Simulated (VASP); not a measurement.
# Fe (Im-3m) in VASP: notebook, part 2 of 2

VASP 6.6.1. The steps go on from the part before.

## 3. Single point, LDA

Contents of INCAR:

```
PREC     = Accurate       # precision mode
ENCUT    = 600            # plane-wave cutoff, eV
EDIFF    = 1E-6           # SCF threshold, eV
ISMEAR   = -1             # smearing method
SIGMA    = 0.03           # smearing width, eV
LREAL    = False          # projectors in reciprocal space
LASPH    = True           # aspherical terms in the spheres
NELM     = 120            # most SCF steps
ALGO     = Normal         # electronic algorithm
ISIF     = 2              # what is computed and relaxed
LWAVE    = False          # write WAVECAR
LCHARG   = True           # write CHGCAR
GGA      = CA             # functional
LELF     = True           # ELF
LVHAR    = True         
NBANDS   = 10             # bands
GGA_COMPAT= False
```

Contents of KPOINTS:

```
regular mesh
0
Gamma
  16 16 16
```

Contents of POSCAR:

```
Fe
1.0
   -1.3498227879      1.3498227879      1.3498227879
    1.3498227879     -1.3498227879      1.3498227879
    1.3498227879      1.3498227879     -1.3498227879
Fe
1
Direct
    0.0000000000      0.0000000000      0.0000000000
```

Potentials or basis: VASP PAW LDA potentials, release 64 (Fe).

Run with:

```
$ cat potpaw_LDA.64/Fe/POTCAR > POTCAR
$ mpirun -np 1 vasp_std > vasp.out
```

OUTCAR:

```text
PREC = Accurate
   ENCUT = 600
   EDIFF = 1E-6
   ISMEAR = -1
   LREAL = False
   LASPH = True
   NELM = 120
   ISIF = 2
   GGA = CA

 ion  position               nearest neighbor table
   1  0.000  0.000  0.000-

  LATTYP: Found a body centered cubic cell.
 ALAT       =     2.6996455758

  Lattice vectors:

 A1 = (  -1.3498227879,   1.3498227879,   1.3498227879)
 A2 = (   1.3498227879,  -1.3498227879,   1.3498227879)
 A3 = (   1.3498227879,   1.3498227879,  -1.3498227879)

Analysis of symmetry for initial positions (statically):
=====================================================================
 Subroutine PRICEL returns:
 Original cell was already a primitive cell.

 Routine SETGRP: Setting up the symmetry group for a
 body centered cubic supercell.

 Subroutine GETGRP returns: Found 48 space group operations
 (whereof 48 operations were pure point group operations)
 out of a pool of 48 trial point group operations.

The static configuration has the point symmetry O_h .

Analysis of symmetry for dynamics (positions and initial velocities):
[... 153 lines left out ...]

  energy without entropy =       -8.97344829  energy(sigma->0) =       -8.97806853

 E-fermi :   7.3384     XC(G=0): -14.2756

 val. band max:        7.3374366243   @ k =   0.1875   0.0625   0.0625
 cond. band min:       7.3400497147   @ k =  -0.0625   0.0625   0.0625
 fundamental gap:      0.0026130904
 Fermi energy:         7.3384025713

 k-point     1 :       0.0000    0.0000    0.0000
  band No.  band energies     occupation
      1      -1.8893      2.00000
      2       5.3676      2.00000
      3       5.3676      2.00000
      4       5.3676      2.00000
      5       7.2608      1.85985
      6       7.2608      1.85984
      7      33.6947      0.00000
      8      33.6947      0.00000
      9      33.6947      0.00000
     10      39.9495      0.00000
[... 287 lines left out ...]
 k-point    24 :       0.2500    0.1875    0.0000
  band No.  band energies     occupation
      1       2.5944      2.00000
      2       4.1811      2.00000
      3       4.7487      2.00000
      4       6.9642      1.99999
      5       7.6493      0.00006
      6       9.4150      0.00000
      7      21.3006      0.00000
      8      23.4782      0.00000
      9      29.9773      0.00000
     10      35.3753      0.00000

 [... further k-points ...]
[... 5 lines left out ...]
  --------------------------------------------------------------------------------------
  -------------------------------------------------------------------------------------
  Total       -0.0837069     -0.0837069     -0.0837069     -0.0000000      0.0000000     -0.0000000
  in kB      -13.6326900    -13.6326900    -13.6326900     -0.0000000      0.0000000     -0.0000000
  external PRESSURE =     -13.6326900 kB  Pullay stress =       0.0000000 kB

 VOLUME and BASIS-vectors are now :
 -----------------------------------------------------------------------------
  energy-cutoff  :      600.00
  volume of cell :        9.84
      direct lattice vectors                 reciprocal lattice vectors
    -1.349822788  1.349822788  1.349822788     0.000000000  0.370418995  0.370418995
     1.349822788 -1.349822788  1.349822788     0.370418995  0.000000000  0.370418995
     1.349822788  1.349822788 -1.349822788     0.370418995  0.370418995  0.000000000

 POSITION                                       TOTAL-FORCE (eV/Angst)
 -----------------------------------------------------------------------------------
      0.00000      0.00000      0.00000         0.000000      0.000000      0.000000
 -----------------------------------------------------------------------------------
    total drift:                                0.000000     -0.000000      0.000000

  FREE ENERGIE OF THE ION-ELECTRON SYSTEM (eV)
  ---------------------------------------------------
  free  energy   TOTEN  =        -8.9826887630 eV

  energy  without entropy=       -8.9734482876  energy(sigma->0) =       -8.97806853
```

stdout:

```text
POSCAR found type information on POSCAR Fe
 POSCAR found :  1 types and       1 ions
 scaLAPACK will be used
 LDA part: xc-table for (Slater(with rela. corr.)+CA(PZ))
 , standard interpolation
 POSCAR, INCAR and KPOINTS ok, starting setup
 FFT: planning ... GRIDC
 FFT: planning ... GRID_SOFT
 FFT: planning ... GRID
 WAVECAR not read
 entering main loop
```

Wall time 6.7 s (1 thread of Intel Xeon 6975P-C (Granite Rapids), shared host); peak memory 0.13 GiB.

What came out:

```
Free energy            : -8.9827 eV
Pressure               : -1.4 GPa
Band gap on the k mesh : zero (band 4 reaches 8.50 eV, above the bottom of band 5 at 6.21 eV)
```

Caveat: the run has no spin polarisation. Spin polarisation is off, so any magnetic state and its effect on volume and gap are missing.

## 4. Single point, LDA

Contents of INCAR:

```
  PREC = Accurate
  ENCUT = 600
  EDIFF = 1E-6
  ISMEAR = -1
  SIGMA = 0.2
  LREAL = False
  LASPH = True
  NELM = 120
  ALGO = Normal
  ISIF = 2
  LWAVE = False
  LCHARG = False
  GGA = CA
  NBANDS = 10
  GGA_COMPAT = False
```

Contents of KPOINTS:

```
Automatic mesh
0
Gamma
  16 16 16
```

POSCAR is that of step 3.

Run with:

```
$ cat potpaw_LDA.64/Fe/POTCAR > POTCAR
$ mpirun -np 1 vasp_std > vasp.out
```

It took 6.5 s on 1 thread of Intel Xeon 6975P-C (Granite Rapids), shared host; peak memory 0.13 GiB.

It converged, with:

```
Free energy            : -9.1639 eV
Pressure               : 2.4 GPa
Band gap on the k mesh : zero (band 4 reaches 8.52 eV, above the bottom of band 5 at 6.23 eV)
```

Levels at points of the mesh, in eV from the Fermi level:
| k point | band 1 | band 2 | band 3 | band 4 | band 5 | band 6 | band 7 | band 8 |
| --- | --- | --- | --- | --- | --- | --- | --- | --- |
| (0.00, 0.00, 0.00) | -9.23 | -1.95 | -1.95 | -1.95 | -0.05 | -0.05 | 26.35 | 26.35 |
| (0.50, 0.00, 0.00) | -5.31 | -3.39 | -0.06 | 0.23 | 0.57 | 1.54 | 9.26 | 19.60 |
| (0.50, 0.50, 0.50) | -5.13 | -5.13 | 1.18 | 1.18 | 1.18 | 11.07 | 11.07 | 11.07 |

Caveat: the run has no spin polarisation. Spin polarisation is off, so any magnetic state and its effect on volume and gap are missing.

## 5. Single point, LDA

INCAR: that of step 4 with these lines changed.

```diff
@@ -4,3 +4,3 @@
   ISMEAR = -1
-  SIGMA = 0.2
+  SIGMA = 0.3
   LREAL = False
```

KPOINTS is that of step 4.

POSCAR is that of step 4.

Potentials or basis: VASP PAW LDA potentials, release 64 (Fe).

Run with:

```
$ cat potpaw_LDA.64/Fe/POTCAR > POTCAR
$ mpirun -np 1 vasp_std > vasp.out
```

OUTCAR:

```text
PREC = Accurate
   ENCUT = 600
   EDIFF = 1E-6
   ISMEAR = -1
   LREAL = False
   LASPH = True
   NELM = 120
   ISIF = 2
   GGA = CA

 ion  position               nearest neighbor table
   1  0.000  0.000  0.000-

  LATTYP: Found a body centered cubic cell.
 ALAT       =     2.6996455758

  Lattice vectors:

 A1 = (  -1.3498227879,   1.3498227879,   1.3498227879)
 A2 = (   1.3498227879,  -1.3498227879,   1.3498227879)
 A3 = (   1.3498227879,   1.3498227879,  -1.3498227879)

Analysis of symmetry for initial positions (statically):
=====================================================================
 Subroutine PRICEL returns:
 Original cell was already a primitive cell.

 Routine SETGRP: Setting up the symmetry group for a
 body centered cubic supercell.

 Subroutine GETGRP returns: Found 48 space group operations
 (whereof 48 operations were pure point group operations)
 out of a pool of 48 trial point group operations.

The static configuration has the point symmetry O_h .

Analysis of symmetry for dynamics (positions and initial velocities):
=====================================================================
 Subroutine PRICEL returns:
 Original cell was already a primitive cell.

 Routine SETGRP: Setting up the symmetry group for a
 body centered cubic supercell.

 Subroutine GETGRP returns: Found 48 space group operations
 (whereof 48 operations were pure point group operations)
 out of a pool of 48 trial point group operations.

The dynamic configuration has the point symmetry O_h .

 Subroutine INISYM returns: Found 48 space group operations
 (whereof 48 operations are pure point group operations),
 and found     1 'primitive' translations

----------------------------------------------------------------------------------------

                                     Primitive cell

[... 104 lines left out ...]
   EFERMI_NEDOS =   21; number of points for ismear=-14 and -15
   IALGO  =     38    algorithm
   IMIX   =      4    mixing-type and parameters
     AMIX     =   0.40;   BMIX     =  1.00
     AMIX_MAG =   1.60;   BMIX_MAG =  1.00
  volume/ion in A,a.u.               =       9.84        66.39
  Fermi-wavevector in a.u.,A,eV,Ry     =   1.528064  2.887621 31.769306  2.334978
  Thomas-Fermi vector in A             =   2.635874
   LORBIT       =      0    0 simple, 1 ext, 2 COOP (PROOUT), +10 PAW based schemes
   GGA     = CA    functional components
   LHFCALC =     F    Hartree Fock is set to
   AEXX    =    0.0000 exact exchange contribution
   IVDW    =     0    specifies the selected vdW correction
   LEPSILON=     F    determine dielectric tensor
   LRPA    =     F    only Hartree local field effects (RPA)
 non-spin polarized calculation
  energy-cutoff  :      600.00
  volume of cell :        9.84
 maximum number of plane-waves:       370
   NGX =  9   NGY =  9   NGZ =  9

 number of electron       8.0000004 magnetization

 Free energy of the ion-electron system (eV)
  ---------------------------------------------------
  ext. energy  EPLUGINS =         0.00000000
  ---------------------------------------------------
  free energy    TOTEN  =        -9.35852236 eV

  energy without entropy =       -8.70426946  energy(sigma->0) =       -9.03139591

 E-fermi :   7.3543     XC(G=0): -14.2737

 val. band max:        7.3413930000   @ k =   0.0625   0.0625   0.0000
 cond. band min:       7.3558600722   @ k =   0.4375   0.0625   0.0625
 fundamental gap:      0.0144670722
 Fermi energy:         7.3543090788

 k-point     1 :       0.0000    0.0000    0.0000
  band No.  band energies     occupation
      1      -1.8855      2.00000
      2       5.4067      1.99697
      3       5.4067      1.99697
      4       5.4067      1.99697
      5       7.3173      1.06164
      6       7.3173      1.06164
      7      33.6904      0.00000
      8      33.6904      0.00000
      9      33.6904      0.00000
     10      39.9626      0.00000
[... 287 lines left out ...]
 k-point    24 :       0.2500    0.1875    0.0000
  band No.  band energies     occupation
      1       2.6117      2.00000
      2       4.2153      1.99994
      3       4.7785      1.99963
      4       7.0153      1.51167
      5       7.7046      0.47457
      6       9.4559      0.00181
      7      21.3228      0.00000
      8      23.4937      0.00000
      9      29.9869      0.00000
     10      35.3821      0.00000

 [... further k-points ...]
[... 5 lines left out ...]
  --------------------------------------------------------------------------------------
  -------------------------------------------------------------------------------------
  Total        0.3373172      0.3373172      0.3373172     -0.0000000     -0.0000000      0.0000000
  in kB       54.9362259     54.9362259     54.9362259     -0.0000000     -0.0000000      0.0000000
  external PRESSURE =      54.9362259 kB  Pullay stress =       0.0000000 kB

 VOLUME and BASIS-vectors are now :
 -----------------------------------------------------------------------------
  energy-cutoff  :      600.00
  volume of cell :        9.84
      direct lattice vectors                 reciprocal lattice vectors
    -1.349822788  1.349822788  1.349822788     0.000000000  0.370418995  0.370418995
     1.349822788 -1.349822788  1.349822788     0.370418995  0.000000000  0.370418995
     1.349822788  1.349822788 -1.349822788     0.370418995  0.370418995  0.000000000

 POSITION                                       TOTAL-FORCE (eV/Angst)
 -----------------------------------------------------------------------------------
      0.00000      0.00000      0.00000         0.000000     -0.000000     -0.000000
 -----------------------------------------------------------------------------------
    total drift:                                0.000000     -0.000000      0.000000

  FREE ENERGIE OF THE ION-ELECTRON SYSTEM (eV)
  ---------------------------------------------------
  free  energy   TOTEN  =        -9.3585223623 eV

  energy  without entropy=       -8.7042694563  energy(sigma->0) =       -9.03139591
```

stdout:

```text
POSCAR found type information on POSCAR Fe
 POSCAR found :  1 types and       1 ions
 scaLAPACK will be used
 LDA part: xc-table for (Slater(with rela. corr.)+CA(PZ))
 , standard interpolation
 POSCAR, INCAR and KPOINTS ok, starting setup
 FFT: planning ... GRIDC
 FFT: planning ... GRID_SOFT
 FFT: planning ... GRID
 WAVECAR not read
 entering main loop
```

Run time: 6.2 s. Hardware: 1 thread of Intel Xeon 6975P-C (Granite Rapids), shared host; peak memory 0.13 GiB.

What came out:

```
Free energy            : -9.3585 eV
Pressure               : 5.5 GPa
Band gap on the k mesh : zero (band 4 reaches 8.55 eV, above the bottom of band 5 at 6.25 eV)
```

Caveat: the run has no spin polarisation.

## 6. Summary

```csv
smearing,gap on the mesh (eV),pressure (GPa)
fermi-dirac 0.01 eV,none,-1.5
fermi-dirac 0.03 eV,none,-1.4
fermi-dirac 0.2 eV,none,2.4
fermi-dirac 0.3 eV,none,5.5
```

Alike in all rows: task single point; level LDA; potentials or basis VASP PAW LDA potentials, release 64 (Fe); no spin polarisation; cell as given; k mesh 16 × 16 × 16; cutoff (eV) 600.

Every run on the cell as given and a fine mesh finds a metal.

Caveats: the run has no spin polarisation.

Absolute energies hang on the potentials; compare differences alone.
